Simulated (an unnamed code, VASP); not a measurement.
## One calculation of Ir, two programs

```
CELL_PARAMETERS angstrom
0.00000 1.92000 1.92000
1.92000 0.00000 1.92000
1.92000 1.92000 0.00000
ATOMIC_POSITIONS crystal
Ir 0.00000 0.00000 0.00000
```

Alike in both runs: task relaxation of cell and atoms; functional LDA; k mesh 48 × 48 × 48; occupations gaussian, width 0.1 eV; no spin polarisation.

```csv
,VASP,unnamed code
version,VASP 6.6.1,unnamed code
potentials or method,"VASP PAW LDA potentials, release 64 (Ir)","scalar-relativistic, plane waves, PAW"
plane-wave cutoff (eV),600,420
valence electrons in the cell,9,17
```

```tsv
	VASP	unnamed code	unnamed code less VASP
gap on the k mesh at the Fermi level, each at its own relaxed structure (eV)	none	none	-
relaxed volume (Å³/atom)	13.93	13.84	-0.092
relaxed length of the cell vector where the two differ most in proportion (Å)	2.701	2.695	-0.0060
```

LDA's correlation is that of Perdew and Zunger in VASP and of Perdew and Wang (1992) in the unnamed code. A gap of «none» marks a metal or a gap that the smearing closes. VASP's potentials hold 9 valence electrons a cell and the unnamed code's 17, so a difference there can come from the potentials and not from the codes.

Neither program's run includes spin-orbit coupling.

Cost of the runs:

|  | VASP | unnamed code |
| --- | --- | --- |
| wall time | not given | 20 s |
| run on | 1 core | 8 threads |
| processor | Intel Xeon 6975P-C (Granite Rapids) | Intel Xeon Platinum 8488C (Sapphire Rapids) |
| launch command | `mpirun -np 1 vasp_std > vasp.out` | `dft run input.yaml --threads 8 --pin off --max-ram 24576MiB --backend cpu --events-out ev --progress --plain --runs-dir out` |

Each time is that of a single run on a shared host, so it is rough. The unnamed code's time covers its whole relaxation, of 6 steps. The unnamed code was a development build. These times show the scale of the cost.
